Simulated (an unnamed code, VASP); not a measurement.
One calculation of CaS, two programs

The input INCAR:

```
PREC = Accurate
ENCUT = 500
EDIFF = 1E-7
ISMEAR = 0
SIGMA = 0.1
LREAL = False
LASPH = True
NELM = 120
ALGO = Normal
ISIF = 3
LWAVE = False
LCHARG = False
GGA = PE
IBRION = 2
NSW = 90
EDIFFG = -0.04
GGA_COMPAT = False
NELMIN = 4
```

The input KPOINTS:

```
regular mesh
0
Gamma
  6 6 6
```

POSCAR

```
CaS
1.0
    0.0000000000      2.8646694463      2.8646694463
    2.8646694463      0.0000000000      2.8646694463
    2.8646694463      2.8646694463      0.0000000000
Ca S
1 1
Direct
    0.5000000000      0.5000000000      0.5000000000
    0.0000000000      0.0000000000      0.0000000000
```

Input for the unnamed code:

```yaml
crystal:
  lattice:
    - [0.0, 2.8646694463, 2.8646694463]
    - [2.8646694463, 0.0, 2.8646694463]
    - [2.8646694463, 2.8646694463, 0.0]
  atoms:
    - { symbol: Ca, position: [0.5, 0.5, 0.5] }
    - { symbol: S, position: [0.0, 0.0, 0.0] }
basis:
  ecutwfc: 420
kpoints:
  mp_grid: { grid: [6, 6, 6] }
hamiltonian:
  xc: pbe
scf:
  occupations: { method: gaussian, width: 0.1 }
  lower_state_search: "off"
output:
  forces: true
  stress: true
  eigenvalues: true
relax:
  adjacent_minimum: "off"
  f_tol: 0.04
  max_steps: 70
  cell: { stress_tol: 0.4 }
```

Change from the starting cell: the structure that the rattled cell fell into.

Alike in both runs: task relaxation of cell and atoms; functional PBE; k mesh 6 × 6 × 6; occupations gaussian, width 0.1 eV; no spin polarisation.

|  | VASP | unnamed code |
| --- | --- | --- |
| version | VASP 6.6.1 | unnamed code |
| potentials or method | VASP PAW PBE potentials, release 64 (Ca_sv, S), cutoff 500 eV | scalar-relativistic, plane waves, PAW |
| valence electrons in the cell | 16 | 16 |

VASP gave:

- gap on the k mesh at the Fermi level, each at its own relaxed structure (eV): 2.38
- relaxed volume (Å³/atom): 23.32
- relaxed cell length with the largest relative difference (Å): 4.041

Question: Which values does the unnamed code return?

Answer: gap on the k mesh at the Fermi level, each at its own relaxed structure (eV): 2.37; relaxed volume (Å³/atom): 23.19; relaxed cell length with the largest relative difference (Å): 4.033.

How long it took:

- unnamed code: 2.4 s of wall time on 1 thread of an Arm Neoverse V1, started by `dft run input.yaml --threads 1 --pin off --max-ram 2048MiB --backend cpu --events-out ev --progress --plain --runs-dir out`.

Each time is that of a single run on a host shared with other jobs, which can slow it. The unnamed code's time covers its whole relaxation, of 3 steps. The unnamed code was a development build. These times show the scale of the cost.
